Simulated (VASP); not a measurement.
# AsSe2 (Fd-3m) in VASP: single point with PBE

Aim: the single point of AsSe2 with PBE.

Program: VASP 6.6.1. These are calculated values, not measurements. Logs are shortened: lines on timing, memory, paths and dates and some standing lists are left out, and cuts for length are marked.

### Step 1. The cell of the first run

The structure is cubic, space group Fd-3m (No. 227). Conventional cell: a = 7.995 Å, b = 7.995 Å, c = 7.995 Å, α = 90.00°, β = 90.00°, γ = 90.00°. Within 4.4 Å of As (site symmetry -43m) lie 12 Se at 3.31 Å and 4 As at 3.46 Å. Within 3.7 Å of Se (site symmetry -3m) lie 6 Se at 2.83 Å and 6 As at 3.31 Å.

### Step 2. Single point, PBE

Input file POSCAR:

```
AsSe2
1.0
    0.0000000000      3.9975940677      3.9975940677
    3.9975940677      0.0000000000      3.9975940677
    3.9975940677      3.9975940677      0.0000000000
As Se
2 4
Direct
    0.0000000000      0.0000000000      0.0000000000
    0.2500000000      0.2500000000      0.2500000000
    0.6250000000      0.1250000000      0.6250000000
    0.6250000000      0.6250000000      0.1250000000
    0.1250000000      0.6250000000      0.6250000000
    0.6250000000      0.6250000000      0.6250000000
```

Input file INCAR.step1:

```
  PREC = Accurate
  ENCUT = 520
  EDIFF = 1E-7
  ISMEAR = 0
  SIGMA = 0.1
  LREAL = F
  LASPH = T
  NELM = 80
  ALGO = Normal
  ISIF = 2
  LWAVE = F
  LCHARG = T
  GGA = PE
  NBANDS = 26
```

Input file KPOINTS.step1:

```
Automatic mesh
0
Gamma
  8 8 8
```

Input file INCAR.step2:

```
  PREC = Accurate
  ENCUT = 520
  EDIFF = 1E-7
  ISMEAR = -5
  SIGMA = 0.1
  LREAL = F
  LASPH = T
  NELM = 80
  ALGO = Normal
  ISIF = 2
  LWAVE = F
  LCHARG = F
  GGA = PE
  LORBIT = 11
  NEDOS = 1001
  ICHARG = 11
```

Input file KPOINTS.step2:

```
Automatic mesh
0
Gamma
  12 12 12
```

Potentials or basis: VASP PAW PBE potentials, release 64 (As, Se).

Started as:

```console
$ cat potpaw_PBE.64/As/POTCAR potpaw_PBE.64/Se/POTCAR > POTCAR
$ cp INCAR.step1 INCAR
$ cp KPOINTS.step1 KPOINTS
$ mpirun -np 1 vasp_std > vasp.out
$ cp INCAR.step2 INCAR
$ cp KPOINTS.step2 KPOINTS
$ mpirun -np 1 vasp_std > vasp.out
```

OUTCAR:

```text
PREC = Accurate
   ENCUT = 520
   EDIFF = 1E-7
   ISMEAR = -5
   LREAL = F
   LASPH = T
   NELM = 80
   ISIF = 2
   GGA = PE
   LORBIT = 11
   ICHARG = 11

 ion  position               nearest neighbor table
   1  0.000  0.000  0.000-
   2  0.250  0.250  0.250-
   3  0.625  0.125  0.625-
   4  0.625  0.625  0.125-
   5  0.125  0.625  0.625-
   6  0.625  0.625  0.625-

  LATTYP: Found a face centered cubic cell.
 ALAT       =     7.9951881354

  Lattice vectors:

 A1 = (   0.0000000000,   3.9975940677,   3.9975940677)
 A2 = (   3.9975940677,   0.0000000000,   3.9975940677)
 A3 = (   3.9975940677,   3.9975940677,   0.0000000000)

Analysis of symmetry for initial positions (statically):
=====================================================================
 Subroutine PRICEL returns:
 Original cell was already a primitive cell.

 Routine SETGRP: Setting up the symmetry group for a
 face centered cubic supercell.

 Subroutine GETGRP returns: Found 48 space group operations
 (whereof 24 operations were pure point group operations)
 out of a pool of 48 trial point group operations.

The static configuration has the point symmetry T_d .
 The point group associated with its full space group is O_h .

Analysis of symmetry for dynamics (positions and initial velocities):
=====================================================================
 Subroutine PRICEL returns:
 Original cell was already a primitive cell.

 Routine SETGRP: Setting up the symmetry group for a
 face centered cubic supercell.

 Subroutine GETGRP returns: Found 48 space group operations
 (whereof 24 operations were pure point group operations)
 out of a pool of 48 trial point group operations.

The dynamic configuration has the point symmetry T_d .
 The point group associated with its full space group is O_h .

 Subroutine INISYM returns: Found 48 space group operations
 (whereof 24 operations are pure point group operations),
 and found     1 'primitive' translations

----------------------------------------------------------------------------------------

                                     Primitive cell

  volume of cell :     127.7692

  direct lattice vectors                    reciprocal lattice vectors
     0.000000000  3.997594068  3.997594068    -0.125075231  0.125075231  0.125075231
     3.997594068  0.000000000  3.997594068     0.125075231 -0.125075231  0.125075231
     3.997594068  3.997594068  0.000000000     0.125075231  0.125075231 -0.125075231

  length of vectors
     5.653451747  5.653451747  5.653451747     0.216636654  0.216636654  0.216636654

  position of ions in fractional coordinates (direct lattice)
     0.000000000  0.000000000  0.000000000
     0.250000000  0.250000000  0.250000000
     0.625000000  0.125000000  0.625000000
     0.625000000  0.625000000  0.125000000
     0.125000000  0.625000000  0.625000000
     0.625000000  0.625000000  0.625000000

  ion indices of the primitive-cell ions
   primitive index   ion index
                 1           1
                 2           2
                 3           3
                 4           4
                 5           5
                 6           6

----------------------------------------------------------------------------------------

 KPOINTS: Automatic mesh

Automatic generation of k-mesh.
 Grid dimensions read from file:
 generate k-points for:   12   12   12

 Generating k-lattice:

  Cartesian coordinates                     Fractional coordinates (reciprocal lattice)
    -0.010422936  0.010422936  0.010422936     0.083333333  0.000000000  0.000000000
     0.010422936 -0.010422936  0.010422936     0.000000000  0.083333333  0.000000000
     0.010422936  0.010422936 -0.010422936     0.000000000  0.000000000  0.083333333

  Length of vectors
     0.018053055  0.018053055  0.018053055

  Shift w.r.t. Gamma in fractional coordinates (k-lattice)
     0.000000000  0.000000000  0.000000000

 TETIRR: Found    247 inequivalent tetrahedra from    10368

 Subroutine IBZKPT returns following result:
 ===========================================

 Found     72 irreducible k-points:

 Following reciprocal coordinates:
            Coordinates               Weight
  0.000000  0.000000  0.000000      1.000000
  0.083333  0.000000  0.000000      8.000000
  0.166667  0.000000  0.000000      8.000000
  0.250000  0.000000  0.000000      8.000000
  0.333333  0.000000  0.000000      8.000000
  0.416667  0.000000  0.000000      8.000000
[... 16 lines left out ...]
  0.500000  0.166667  0.000000     24.000000
 -0.416667  0.166667  0.000000     24.000000
 [... further k-points ...]
   k-points           NKPTS =     72   k-points in BZ     NKDIM =     72   number of bands    NBANDS=     21
   number of dos      NEDOS =   1001   number of ions     NIONS =      6
   total plane-waves  NPLWV =  74088
   dimension x,y,z NGX =    42 NGY =   42 NGZ =   42
   dimension x,y,z NGXF=    84 NGYF=   84 NGZF=   84
   ions per type =               2   4
   NGX,Y,Z   is equivalent  to a cutoff of  12.35, 12.35, 12.35 a.u.
   NGXF,Y,Z  is equivalent  to a cutoff of  24.70, 24.70, 24.70 a.u.
 SYSTEM =  unknown system
   PREC   = accura    normal or accurate (medium, high low for compatibility)
   ISTART =      0    job   : 0-new  1-cont  2-samecut
   ICHARG =     11    charge: 1-file 2-atom 10-const
   ISPIN  =      1    spin polarized calculation?
   LNONCOLLINEAR =      F non collinear calculations
   LSORBIT =      F    spin-orbit coupling
   LASPH  =      T    aspherical Exc in radial PAW
   ENCUT  =  520.0 eV  38.22 Ry    6.18 a.u.  10.51 10.51 10.51*2*pi/ulx,y,z
   NELM   =     80;   NELMIN=  2; NELMDL=  0     # of ELM steps
   EDIFF  = 0.1E-06   stopping-criterion for ELM
   LREAL  =      F    real-space projection
   EDIFFG = 0.1E-05   stopping-criterion for IOM
   NSW    =      0    number of steps for IOM
   IBRION =     -1    ionic relax: 0-MD 1-quasi-New 2-CG
   NFREE  =      0    steps in history (QN), initial steepest desc. (CG)
   ISIF   =      2    stress and relaxation
   ISYM   =      2    0-nonsym 1-usesym 2-fastsym
   POTIM  = 0.5000    time-step for ionic-motion
   TEBEG  =    0.0;   TEEND  =   0.0 temperature during run
   PSTRESS=    0.0 pullay stress
   NELECT =      34.0000    total number of electrons
   NUPDOWN=      -1.0000    fix difference up-down
   EMIN   =  10.00;   EMAX   =-10.00  energy-range for DOS
   EFERMI =   0.00;   METHOD = LEGACY
   ISMEAR =    -5;   SIGMA  =   0.10  broadening in eV -4-tet -1-fermi 0-gaus
   EFERMI_NEDOS =   21; number of points for ismear=-14 and -15
   IALGO  =     38    algorithm
   IMIX   =      4    mixing-type and parameters
     AMIX     =   0.40;   BMIX     =  1.00
     AMIX_MAG =   1.60;   BMIX_MAG =  1.00
  volume/ion in A,a.u.               =      21.29       143.70
  Fermi-wavevector in a.u.,A,eV,Ry     =   1.052994  1.989870 15.086082  1.108796
  Thomas-Fermi vector in A             =   2.188098
   LORBIT       =     11    0 simple, 1 ext, 2 COOP (PROOUT), +10 PAW based schemes
   GGA     = PE    functional components
   LHFCALC =     F    Hartree Fock is set to
   AEXX    =    0.0000 exact exchange contribution
   IVDW    =     0    specifies the selected vdW correction
   LEPSILON=     F    determine dielectric tensor
   LRPA    =     F    only Hartree local field effects (RPA)
 non-spin polarized calculation
 Fermi weights with tetrahedron method with Bloechl corrections
  energy-cutoff  :      520.00
  volume of cell :      127.77
 maximum number of plane-waves:      3479

 number of electron      33.9999994 magnetization

 Free energy of the ion-electron system (eV)
  ---------------------------------------------------
  ext. energy  EPLUGINS =         0.00000000
  ---------------------------------------------------
  free energy    TOTEN  =       -18.05460629 eV

  energy without entropy =      -18.05460629  energy(sigma->0) =      -18.05460629

 E-fermi :   5.3251     XC(G=0): -10.3304

 val. band max:        5.4514571082   @ k =   0.1667   0.1667   0.0000
 cond. band min:       5.2118139961   @ k =  -0.3333   0.5000   0.1667
 fundamental gap:     -0.2396431122
 Fermi energy:         5.3251424235

 k-point     1 :       0.0000    0.0000    0.0000
  band No.  band energies     occupation
      1     -11.0001      2.00000
      2      -6.9675      2.00000
      3      -6.9675      2.00000
      4      -6.9675      2.00000
      5      -5.2212      2.00000
      6      -4.2672      2.00000
[... 13 lines left out ...]
     20       6.7073      0.00000
     21       6.7073      0.00000

 k-point     2 :       0.0833    0.0000    0.0000
  band No.  band energies     occupation
      1     -10.9656      2.00000
      2      -7.0938      2.00000
      3      -6.9746      2.00000
      4      -6.9746      2.00000
      5      -5.2453      2.00000
      6      -4.2636      2.00000
[... 13 lines left out ...]
     20       6.5746      0.00000
     21       6.7118      0.00000

 k-point     3 :       0.1667    0.0000    0.0000
  band No.  band energies     occupation
      1     -10.8641      2.00000
      2      -7.4222      2.00000
      3      -6.9937      2.00000
      4      -6.9937      2.00000
      5      -5.2945      2.00000
      6      -4.2829      2.00000
[... 13 lines left out ...]
     20       6.5450      0.00000
     21       6.7241      0.00000
[... 457 lines left out ...]
 k-point    23 :       0.5000    0.1667    0.0000
  band No.  band energies     occupation
      1     -10.1250      2.00000
      2      -8.7920      2.00000
      3      -7.2675      2.00000
      4      -7.1094      2.00000
      5      -5.2506      2.00000
      6      -4.7435      2.00000
[... 13 lines left out ...]
     20       6.1790      0.00000
     21       6.5679      0.00000

 k-point    24 :      -0.4167    0.1667    0.0000
  band No.  band energies     occupation
      1     -10.0943      2.00000
      2      -8.8345      2.00000
      3      -7.2986      2.00000
      4      -7.0954      2.00000
      5      -5.2159      2.00000
      6      -4.7582      2.00000
[... 13 lines left out ...]
     20       6.1791      0.00000
     21       6.7773      0.00000

 [... further k-points ...]

------------------------ aborting loop because EDIFF is reached ----------------------------------------

  FORCE on cell =-STRESS in cart. coord.  units (eV):
  Direction    XX          YY          ZZ          XY          YZ          ZX
  --------------------------------------------------------------------------------------
  -------------------------------------------------------------------------------------
  Total       -0.1974259     -0.1974259     -0.1974259      0.0000000      0.0000000      0.0000000
  in kB       -2.4756462     -2.4756462     -2.4756462      0.0000000      0.0000000      0.0000000
  external PRESSURE =      -2.4756462 kB  Pullay stress =       0.0000000 kB

 VOLUME and BASIS-vectors are now :
 -----------------------------------------------------------------------------
  energy-cutoff  :      520.00
  volume of cell :      127.77
      direct lattice vectors                 reciprocal lattice vectors
     0.000000000  3.997594068  3.997594068    -0.125075231  0.125075231  0.125075231
     3.997594068  0.000000000  3.997594068     0.125075231 -0.125075231  0.125075231
     3.997594068  3.997594068  0.000000000     0.125075231  0.125075231 -0.125075231

 POSITION                                       TOTAL-FORCE (eV/Angst)
 -----------------------------------------------------------------------------------
      0.00000      0.00000      0.00000         0.000000      0.000000      0.000000
      1.99880      1.99880      1.99880        -0.000000     -0.000000     -0.000000
      2.99820      4.99699      2.99820        -0.000000      0.000000     -0.000000
      2.99820      2.99820      4.99699         0.000000      0.000000     -0.000000
      4.99699      2.99820      2.99820         0.000000      0.000000     -0.000000
      4.99699      4.99699      4.99699        -0.000000      0.000000     -0.000000
 -----------------------------------------------------------------------------------
    total drift:                                0.000000      0.000000      0.000000

  FREE ENERGIE OF THE ION-ELECTRON SYSTEM (eV)
  ---------------------------------------------------
  free  energy   TOTEN  =       -18.0546062926 eV

  energy  without entropy=      -18.0546062926  energy(sigma->0) =      -18.05460629

 total charge

# of ion       s       p       d       tot
------------------------------------------
    1        1.354   1.125   0.022   2.501
    2        1.354   1.125   0.022   2.501
    3        1.548   2.039   0.068   3.655
    4        1.548   2.039   0.068   3.655
    5        1.548   2.039   0.068   3.655
    6        1.548   2.039   0.068   3.655
--------------------------------------------------
tot          8.898  10.406   0.317  19.621
```

Wall time 3.2 min (1 thread of AMD EPYC 7R13 (Zen 3), shared host); peak memory 0.32 GiB.

Results:

```yaml
Valence_electrons_inside_the_program's_atomic_spheres: As 2.50; Se 3.65
```

Levels at points of the mesh, in eV from the Fermi level:
| k point | band 14 | band 15 | band 16 | band 17 | band 18 | band 19 | band 20 | band 21 |
| --- | --- | --- | --- | --- | --- | --- | --- | --- |
| (0.00, 0.00, 0.00) | -2.39 | -2.39 | 0.99 | 0.99 | 0.99 | 1.38 | 1.38 | 1.38 |
| (0.50, 0.00, 0.00) | -2.52 | -2.18 | -1.22 | 0.17 | 0.17 | 0.79 | 1.45 | 1.63 |
| (0.50, 0.50, 0.00) | -2.39 | -2.07 | -2.07 | -0.11 | -0.11 | 0.41 | 0.41 | 0.54 |
